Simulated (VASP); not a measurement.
# Ti (P6/mmm) in VASP: vibrations by perturbation theory with LDA

Aim: the vibrations by perturbation theory of Ti with LDA.

Program: VASP 6.6.1. These are calculated values, not measurements. Logs are shortened: lines on timing, memory, paths and dates and some standing lists are left out, and cuts for length are marked.

### Step 1. The cell of the first run

The structure is hexagonal, space group P6/mmm (No. 191). Conventional cell: a = 4.567 Å, b = 4.567 Å, c = 2.826 Å, α = 90.00°, β = 90.00°, γ = 120.00°. Ti (site symmetry -6m2) has 11 Ti at 2.64 to 2.99 Å within 3.5 Å. Ti (site symmetry 6/mmm) has 14 Ti at 2.83 to 2.99 Å within 3.7 Å.

This isn't the form of Ti at room conditions, which is hcp.

### Step 2. Vibrations by perturbation theory, LDA

Input file INCAR:

```
SYSTEM = Ti
PREC = Accurate
ENCUT = 550
EDIFF = 1E-8
ISMEAR = -1
SIGMA = 0.05
LREAL = .FALSE.
LASPH = .TRUE.
NELM = 300
ALGO = All
ISIF = 2
LWAVE = .FALSE.
LCHARG = .TRUE.
NBANDS = 25
IBRION = 8
NSW = 1
GGA_COMPAT = .FALSE.
ISEARCH = 1
KPAR = 4
```

Input file KPOINTS:

```
regular mesh
0
G
  5 5 7
  0 0 0
```

Input file POSCAR:

```
Ti
1.0
    4.5673748306      0.0000000000      0.0000000000
   -2.2836874153      3.9554626319      0.0000000000
    0.0000000000      0.0000000000      2.8262442700
Ti
3
Direct
    0.6666666667      0.3333333333      0.5000000000
    0.3333333333      0.6666666667      0.5000000000
    0.0000000000      0.0000000000      0.0000000000
```

Potentials or basis: VASP PAW LDA potentials, release 64 (Ti_sv).

Launch:

```bash
$ cat potpaw_LDA.64/Ti_sv/POTCAR > POTCAR
$ mpirun -np 4 vasp_std > vasp.out
```

OUTCAR:

```text
SYSTEM = Ti
   PREC = Accurate
   ENCUT = 550
   EDIFF = 1E-8
   ISMEAR = -1
   LREAL = .FALSE.
   LASPH = .TRUE.
   NELM = 300
   ISIF = 2
   IBRION = 8
   NSW = 1

 ion  position               nearest neighbor table
   1  0.667  0.333  0.500-   2 2.64   2 2.64   2 2.64
   2  0.333  0.667  0.500-   1 2.64   1 2.64   1 2.64
   3  0.000  0.000  0.000-

  LATTYP: Found a hexagonal cell.
 ALAT       =     4.5673748306
 C/A-ratio  =     0.6187896494

  Lattice vectors:

 A1 = (   4.5673748306,   0.0000000000,   0.0000000000)
 A2 = (  -2.2836874153,   3.9554626319,   0.0000000000)
 A3 = (   0.0000000000,   0.0000000000,   2.8262442700)

Analysis of symmetry for initial positions (statically):
=====================================================================
 Subroutine PRICEL returns:
 Original cell was already a primitive cell.

 Routine SETGRP: Setting up the symmetry group for a
 hexagonal supercell.

 Subroutine GETGRP returns: Found 24 space group operations
 (whereof 24 operations were pure point group operations)
 out of a pool of 24 trial point group operations.

The static configuration has the point symmetry D_6h.

Analysis of symmetry for dynamics (positions and initial velocities):
=====================================================================
 Subroutine PRICEL returns:
 Original cell was already a primitive cell.

 Routine SETGRP: Setting up the symmetry group for a
 hexagonal supercell.

 Subroutine GETGRP returns: Found 24 space group operations
 (whereof 24 operations were pure point group operations)
 out of a pool of 24 trial point group operations.

The dynamic configuration has the point symmetry D_6h.

 Subroutine INISYM returns: Found 24 space group operations
 (whereof 24 operations are pure point group operations),
 and found     1 'primitive' translations

----------------------------------------------------------------------------------------

                                     Primitive cell

  volume of cell :      51.0592

  direct lattice vectors                    reciprocal lattice vectors
     4.567374831  0.000000000  0.000000000     0.218944150  0.126407464  0.000000000
    -2.283687415  3.955462632  0.000000000     0.000000000  0.252814928  0.000000000
     0.000000000  0.000000000  2.826244270     0.000000000  0.000000000  0.353826458

  length of vectors
     4.567374831  4.567374831  2.826244270     0.252814928  0.252814928  0.353826458

  position of ions in fractional coordinates (direct lattice)
     0.666666667  0.333333333  0.500000000
     0.333333333  0.666666667  0.500000000
     0.000000000  0.000000000  0.000000000

  ion indices of the primitive-cell ions
   primitive index   ion index
                 1           1
                 2           2
                 3           3

----------------------------------------------------------------------------------------

 KPOINTS: regular mesh

Automatic generation of k-mesh.
 Grid dimensions read from file:
 generate k-points for:    5    5    7

 Generating k-lattice:

  Cartesian coordinates                     Fractional coordinates (reciprocal lattice)
     0.043788830  0.025281493  0.000000000     0.200000000 -0.000000000  0.000000000
[... 84 lines left out ...]
   LRPA    =     F    only Hartree local field effects (RPA)
 non-spin polarized calculation
  energy-cutoff  :      550.00
  volume of cell :       51.06
 maximum number of plane-waves:      1529
 NGX is ok and might be reduce to    36

--------------------------------------- Ionic step        1  -------------------------------------------

 number of electron      35.9999989 magnetization

 Free energy of the ion-electron system (eV)
  ---------------------------------------------------
  ext. energy  EPLUGINS =         0.00000000
  ---------------------------------------------------
  free energy    TOTEN  =       -25.62616159 eV

  energy without entropy =      -25.59639392  energy(sigma->0) =      -25.61127775

 E-fermi :   8.1688     XC(G=0): -11.8807

 val. band max:        8.1620355091   @ k =   0.2000   0.2000   0.0000
 cond. band min:       8.1785549450   @ k =   0.4000   0.0000   0.1429
 fundamental gap:      0.0165194359
 Fermi energy:         8.1687514085

 k-point     1 :       0.0000    0.0000    0.0000
  band No.  band energies     occupation
      1     -47.9804      2.00000
      2     -47.7161      2.00000
      3     -47.5412      2.00000
      4     -24.6892      2.00000
      5     -24.6892      2.00000
      6     -24.5801      2.00000
[... 549 lines left out ...]
     24      10.5754      0.00000
     25      11.5529      0.00000

------------------------ aborting loop because EDIFF is reached ----------------------------------------

  FORCE on cell =-STRESS in cart. coord.  units (eV):
  Direction    XX          YY          ZZ          XY          YZ          ZX
  --------------------------------------------------------------------------------------
  -------------------------------------------------------------------------------------
  Total       -2.6914462     -2.6914462     -2.3343908      0.0000000      0.0000000     -0.0000000
  in kB      -84.4544728    -84.4544728    -73.2504860      0.0000000      0.0000000     -0.0000000
  external PRESSURE =     -80.7198106 kB  Pullay stress =       0.0000000 kB

 VOLUME and BASIS-vectors are now :
 -----------------------------------------------------------------------------
  energy-cutoff  :      550.00
  volume of cell :       51.06
      direct lattice vectors                 reciprocal lattice vectors
     4.567374831  0.000000000  0.000000000     0.218944150  0.126407464  0.000000000
    -2.283687415  3.955462632  0.000000000     0.000000000  0.252814928  0.000000000
     0.000000000  0.000000000  2.826244270     0.000000000  0.000000000  0.353826458

 POSITION                                       TOTAL-FORCE (eV/Angst)
 -----------------------------------------------------------------------------------
      2.28369      1.31849      1.41312        -0.000000      0.000000      0.000000
     -0.00000      2.63698      1.41312         0.000000     -0.000000     -0.000000
      0.00000      0.00000      0.00000        -0.000000      0.000000      0.000000
 -----------------------------------------------------------------------------------
    total drift:                                0.000000      0.000000     -0.000000

  FREE ENERGIE OF THE ION-ELECTRON SYSTEM (eV)
  ---------------------------------------------------
  free  energy   TOTEN  =       -25.6261615897 eV

  energy  without entropy=      -25.5963935706  energy(sigma->0) =      -25.61127758

[... ionic steps 2 to 9 ...]

--------------------------------------- Ionic step       10  -------------------------------------------

------------------------ aborting loop because EDIFF is reached ----------------------------------------

[... ionic steps 11 to 11 ...]

--------------------------------------- Ionic step       12  -------------------------------------------

 Free energy of the ion-electron system (eV)
  ---------------------------------------------------
  ---------------------------------------------------
  free energy    TOTEN  =        -0.52417559 eV

  energy without entropy =       -0.52417558

------------------------ aborting loop because EDIFF is reached ----------------------------------------

 INTERNAL STRAIN TENSOR  FOR ION    3  DIRECTION 3   (eV/Angst):
 -----------------------------------------------------------------------------
     0.00187  0.00000  0.00000
     0.00000  0.00187 -0.00000
     0.00000 -0.00000  0.06201

 INTERNAL STRAIN TENSOR FOR ION    3 for displacements in x,y,z  (eV/Angst):
          X           Y           Z          XY          YZ          ZX
  --------------------------------------------------------------------------------
  x     0.00000     0.00000     0.00000     0.00000     0.00000     0.00000
  y     0.00000     0.00000     0.00000     0.00000     0.00000     0.00000
  z     0.00000     0.00000     0.00000     0.00000     0.00000     0.00000

 SECOND DERIVATIVES (NOT SYMMETRIZED)
 ------------------------------------
               1X          1Y          1Z          2X          2Y          2Z          3X          3Y          3Z
  1X    -2.789204    0.000000    0.000000    1.974722    0.000000    0.000000    0.814482   -0.000000    0.000000
  1Y     0.000000   -2.789204    0.000000   -0.000000    1.974722    0.000000    0.000000    0.814482    0.000000
  1Z     0.000000   -0.000000   -2.773803    0.000000    0.000000    0.174545   -0.000000   -0.000000    2.599257
  2X     1.974722    0.000000    0.000000   -2.789204    0.000000    0.000000    0.814482   -0.000000    0.000000
  2Y    -0.000000    1.974722    0.000000    0.000000   -2.789204    0.000000    0.000000    0.814482    0.000000
  2Z     0.000000    0.000000    0.174545    0.000000   -0.000000   -2.773803   -0.000000   -0.000000    2.599257
  3X     0.836071    0.000000    0.000000    0.836071    0.000000    0.000000   -1.672141    0.000000    0.000000
  3Y     0.000000    0.836071    0.000000    0.000000    0.836071    0.000000    0.000000   -1.672141    0.000000
  3Z     0.000000   -0.000000    2.595206    0.000000   -0.000000    2.595206    0.000000    0.000000   -5.190413

 Eigenvectors and eigenvalues of the dynamical matrix
 ----------------------------------------------------

   1 f  =    6.305699 THz    39.619873 2PiTHz  210.335464 cm-1    26.078262 meV
             X         Y         Z           dx          dy          dz
      2.283687  1.318488  1.413122    -0.000000    0.000000    0.408461
     -0.000000  2.636975  1.413122    -0.000000    0.000000    0.408461
      0.000000  0.000000  0.000000     0.000000   -0.000000   -0.816284
[... 43 lines left out ...]
   9 f/i=    0.021871 THz     0.137420 2PiTHz    0.729540 cm-1     0.090451 meV
             X         Y         Z           dx          dy          dz
      2.283687  1.318488  1.413122    -0.228891    0.532757    0.000000
     -0.000000  2.636975  1.413122    -0.228891    0.532757    0.000000
      0.000000  0.000000  0.000000    -0.225923    0.525849    0.000000

--------------------------------------------------------------------------------------------------------

 ELASTIC MODULI CONTR FROM IONIC RELAXATION (kBar)
 Direction    XX          YY          ZZ          XY          YZ          ZX
 --------------------------------------------------------------------------------
 XX          -4.1060      4.1060      0.0000     -0.0000      0.0000      0.0000
 YY           4.1060     -4.1060     -0.0000      0.0000     -0.0000      0.0000
 ZZ           0.0000     -0.0000     -0.0000      0.0000     -0.0000      0.0000
 XY          -0.0000      0.0000      0.0000     -4.1060      0.0000      0.0000
 YZ           0.0000     -0.0000     -0.0000      0.0000     -0.0000      0.0000
 ZX           0.0000      0.0000      0.0000      0.0000      0.0000      0.0000
 --------------------------------------------------------------------------------
```

It took 2.2 min on 4 MPI ranks of Intel Xeon Platinum 8488C (Sapphire Rapids), shared host; peak memory 0.29 GiB.

What came out:

```
Highest phonon frequency at Γ : 210 cm⁻¹
```

Phonon frequencies in cm⁻¹ (negative: imaginary):
```csv
q point,frequencies
"(0.000, 0.000, 0.000)",-1 -1 0 119 119 129 164 164 210
```

Caveat: the cell stands under pressure or tension, which shifts response properties.
